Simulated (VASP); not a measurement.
# HfS2 (P-3m1) in VASP: notebook, part 2 of 2

VASP 6.6.1.

**5. Single point, PBE (atoms displaced along a vibrational mode, the cell strained)**

INCAR

```
ALGO = Normal
EDIFF = 1E-6
ENCUT = 500
GGA = PE
GGA_COMPAT = False
ISIF = 2
ISMEAR = 0
LASPH = True
LCHARG = True
LELF = True
LREAL = False
LVHAR = True
LWAVE = False
NBANDS = 18
NELM = 120
PREC = Accurate
SIGMA = 0.05
```

KPOINTS

```
k-points
0
Gamma
  9 9 4
```

POSCAR

```
HfS2
1.0
    3.7007444241      0.0000000000      0.0000000000
   -1.8503722121      3.2049386842      0.0000000000
    0.0000000000      0.0000000000      6.8420286659
Hf S
1 2
Direct
    0.0000000000      0.0000000000      0.0000000000
    0.6666666667      0.3333333333      0.7886160202
    0.3333333333      0.6666666667      0.2113839798
```

Potentials or basis: VASP PAW PBE potentials, release 64 (Hf_pv, S).

On the command line:

```console
> cat potpaw_PBE.64/Hf_pv/POTCAR potpaw_PBE.64/S/POTCAR > POTCAR
> mpirun -np 1 vasp_std > vasp.out
```

OUTCAR:

```text
EDIFF = 1E-6
   ENCUT = 500
   GGA = PE
   ISIF = 2
   ISMEAR = 0
   LASPH = True
   LREAL = False
   NELM = 120
   PREC = Accurate

 ion  position               nearest neighbor table
   1  0.000  0.000  0.000-   2 2.58   3 2.58   2 2.58   3 2.58   2 2.58   3 2.58
   2  0.667  0.333  0.789-   1 2.58   1 2.58   1 2.58
   3  0.333  0.667  0.211-   1 2.58   1 2.58   1 2.58

  LATTYP: Found a hexagonal cell.
 ALAT       =     3.7007444241
 C/A-ratio  =     1.8488249611

  Lattice vectors:

 A1 = (   3.7007444241,   0.0000000000,   0.0000000000)
 A2 = (  -1.8503722121,   3.2049386842,   0.0000000000)
 A3 = (   0.0000000000,   0.0000000000,   6.8420286659)

Analysis of symmetry for initial positions (statically):
=====================================================================
 Subroutine PRICEL returns:
 Original cell was already a primitive cell.

 Routine SETGRP: Setting up the symmetry group for a
 hexagonal supercell.

 Subroutine GETGRP returns: Found 12 space group operations
 (whereof 12 operations were pure point group operations)
 out of a pool of 24 trial point group operations.

The static configuration has the point symmetry D_3d.

Analysis of symmetry for dynamics (positions and initial velocities):
=====================================================================
 Subroutine PRICEL returns:
 Original cell was already a primitive cell.

 Routine SETGRP: Setting up the symmetry group for a
 hexagonal supercell.

 Subroutine GETGRP returns: Found 12 space group operations
[... 115 lines left out ...]
   PSTRESS=    0.0 pullay stress
   NELECT =      22.0000    total number of electrons
   NUPDOWN=      -1.0000    fix difference up-down
   EMIN   =  10.00;   EMAX   =-10.00  energy-range for DOS
   EFERMI =   0.00;   METHOD = LEGACY
   ISMEAR =     0;   SIGMA  =   0.05  broadening in eV -4-tet -1-fermi 0-gaus
   EFERMI_NEDOS =   21; number of points for ismear=-14 and -15
   IALGO  =     38    algorithm
   IMIX   =      4    mixing-type and parameters
     AMIX     =   0.40;   BMIX     =  1.00
     AMIX_MAG =   1.60;   BMIX_MAG =  1.00
  volume/ion in A,a.u.               =      27.05       182.54
  Fermi-wavevector in a.u.,A,eV,Ry     =   1.059541  2.002242 15.274273  1.122627
  Thomas-Fermi vector in A             =   2.194890
   LORBIT       =      0    0 simple, 1 ext, 2 COOP (PROOUT), +10 PAW based schemes
   GGA     = PE    functional components
   LHFCALC =     F    Hartree Fock is set to
   AEXX    =    0.0000 exact exchange contribution
   IVDW    =     0    specifies the selected vdW correction
   LEPSILON=     F    determine dielectric tensor
   LRPA    =     F    only Hartree local field effects (RPA)
 non-spin polarized calculation
 Gauss-broadening in eV      SIGMA  =   0.05
  energy-cutoff  :      500.00
  volume of cell :       81.15
 maximum number of plane-waves:      2072
 NGX is ok and might be reduce to    28
   NGX = 13   NGY = 13   NGZ = 25

 number of electron      21.9999999 magnetization

 Free energy of the ion-electron system (eV)
  ---------------------------------------------------
  ext. energy  EPLUGINS =         0.00000000
  ---------------------------------------------------
  free energy    TOTEN  =       -22.90718779 eV

  energy without entropy =      -22.90718779  energy(sigma->0) =      -22.90718779

 E-fermi :   1.6733     XC(G=0):  -8.5304

 val. band max:        1.4705717048   @ k =   0.0000   0.0000   0.0000
 cond. band min:       2.8491867340   @ k =   0.4444   0.0000   0.5000
 fundamental gap:      1.3786150292
 Fermi energy:         1.6732522217

 k-point     1 :       0.0000    0.0000    0.0000
  band No.  band energies     occupation
      1     -29.2827      2.00000
      2     -29.1805      2.00000
      3     -29.1805      2.00000
      4     -11.1166      2.00000
      5      -9.7552      2.00000
      6      -2.4999      2.00000
[... 481 lines left out ...]
      5      -9.8237      2.00000
      6      -1.9946      2.00000
[... 10 lines left out ...]
     17       9.0436      0.00000
     18       9.6506      0.00000

 [... further k-points ...]

------------------------ aborting loop because EDIFF is reached ----------------------------------------

  FORCE on cell =-STRESS in cart. coord.  units (eV):
  Direction    XX          YY          ZZ          XY          YZ          ZX
  --------------------------------------------------------------------------------------
  -------------------------------------------------------------------------------------
  Total       -1.5633052     -1.5633052     -0.9126315      0.0000000      0.0000000      0.0000000
  in kB      -30.8645993    -30.8645993    -18.0182391      0.0000000      0.0000000      0.0000000
  external PRESSURE =     -26.5824792 kB  Pullay stress =       0.0000000 kB

 VOLUME and BASIS-vectors are now :
 -----------------------------------------------------------------------------
  energy-cutoff  :      500.00
  volume of cell :       81.15
      direct lattice vectors                 reciprocal lattice vectors
     3.700744424  0.000000000  0.000000000     0.270215904  0.156009225  0.000000000
    -1.850372212  3.204938684  0.000000000     0.000000000  0.312018450  0.000000000
     0.000000000  0.000000000  6.842028666     0.000000000  0.000000000  0.146155482

 POSITION                                       TOTAL-FORCE (eV/Angst)
 -----------------------------------------------------------------------------------
      0.00000      0.00000      0.00000        -0.000000      0.000000      0.000000
      1.85037      1.06831      5.39573        -0.000000      0.000000      0.309403
     -0.00000      2.13663      1.44630         0.000000     -0.000000     -0.309403
 -----------------------------------------------------------------------------------
    total drift:                               -0.000000      0.000000      0.000000

  FREE ENERGIE OF THE ION-ELECTRON SYSTEM (eV)
  ---------------------------------------------------
  free  energy   TOTEN  =       -22.9071877927 eV

  energy  without entropy=      -22.9071877927  energy(sigma->0) =      -22.90718779
```

OSZICAR:

```text
N       E                     dE             d eps       ncg     rms          rms(c)
DAV:   1     0.956509883653E+02    0.95651E+02   -0.10516E+04  1564   0.103E+03
DAV:   2    -0.184842806401E+02   -0.11414E+03   -0.11093E+03  2044   0.225E+02
DAV:   3    -0.248119534567E+02   -0.63277E+01   -0.63044E+01  2034   0.468E+01
DAV:   4    -0.249014992064E+02   -0.89546E-01   -0.89469E-01  2180   0.645E+00
DAV:   5    -0.249035826376E+02   -0.20834E-02   -0.20830E-02  2064   0.911E-01    0.451E+01
DAV:   6    -0.230046304326E+02    0.18990E+01   -0.46278E+00  1676   0.103E+01    0.344E+01
DAV:   7    -0.229679893198E+02    0.36641E-01   -0.16112E+00  1890   0.710E+00    0.406E+00
DAV:   8    -0.229101306085E+02    0.57859E-01   -0.28263E-01  1672   0.282E+00    0.160E+00
DAV:   9    -0.229069742477E+02    0.31564E-02   -0.26685E-02  2016   0.969E-01    0.724E-01
DAV:  10    -0.229071017726E+02   -0.12752E-03   -0.38062E-03  1784   0.308E-01    0.366E-01
DAV:  11    -0.229071718871E+02   -0.70114E-04   -0.10463E-04  1930   0.772E-02    0.102E-01
DAV:  12    -0.229071833595E+02   -0.11472E-04   -0.29314E-05  1696   0.295E-02    0.250E-02
DAV:  13    -0.229071875424E+02   -0.41828E-05   -0.11252E-05  1754   0.183E-02    0.776E-03
DAV:  14    -0.229071877927E+02   -0.25033E-06   -0.13464E-06  1720   0.789E-03
   1 F= -.22907188E+02 E0= -.22907188E+02  d E =-.190483E-10
```

Run time: 21 s. Hardware: 1 thread of Intel Xeon 6975P-C (Granite Rapids), shared host; peak memory 0.21 GiB.

Results:

```
Free energy            : -22.9072 eV
Pressure               : -2.7 GPa
Largest force          : 0.309 eV/Å
Band gap on the k mesh : 1.38 eV (least direct gap 2.10 eV)
```

Forces in eV/Å, atoms in the order of the input:
```
Hf   0.000  0.000  0.000
S    0.000  0.000  0.309
S    0.000  0.000 -0.309
```

Stress tensor (GPa, compression positive):
```
-3.09  0.00  0.00
 0.00 -3.09  0.00
 0.00  0.00 -1.80
```

Caveat: the cell differs from its parent crystal (atoms displaced along a vibrational mode, the cell strained); spin-orbit coupling is left out, which moves the levels of the heavy elements; an odd mesh through Γ misses points on the zone boundary, where band edges can lie; this functional lacks dispersion, which binds the layers, so the pressure and a relaxed spacing across them are unreliable.

**6. The runs side by side**

| cell | gap on the mesh (eV) | pressure (GPa) | largest force (eV/Å) |
| --- | --- | --- | --- |
| a = 3.506, b = 3.506, c = 6.842 Å, angles 90.0, 90.0, 120.0°, 3 atoms | 0.94 | 7.8 | 0.82 |
| a = 3.555, b = 3.555, c = 6.842 Å, angles 90.0, 90.0, 120.0°, 3 atoms | 1.07 | 4.7 | 0.50 |
| a = 3.604, b = 3.604, c = 6.842 Å, angles 90.0, 90.0, 120.0°, 3 atoms | 1.18 | 1.9 | 0.20 |
| a = 3.701, b = 3.701, c = 6.842 Å, angles 90.0, 90.0, 120.0°, 3 atoms | 1.38 | -2.7 | 0.31 |

Alike in all rows: task single point; level PBE; potentials or basis VASP PAW PBE potentials, release 64 (Hf_pv, S); no spin polarisation; k mesh 9 × 9 × 4; cutoff (eV) 500; smearing gaussian 0.05 eV.

Caveats: spin-orbit coupling is left out, which moves the levels of the heavy elements; an odd mesh through Γ misses points on the zone boundary, where band edges can lie; this functional lacks dispersion, which binds the layers, so the pressure and a relaxed spacing across them are unreliable; the cell stands under pressure (at least some runs).

Absolute energies hang on the potentials; compare differences alone.
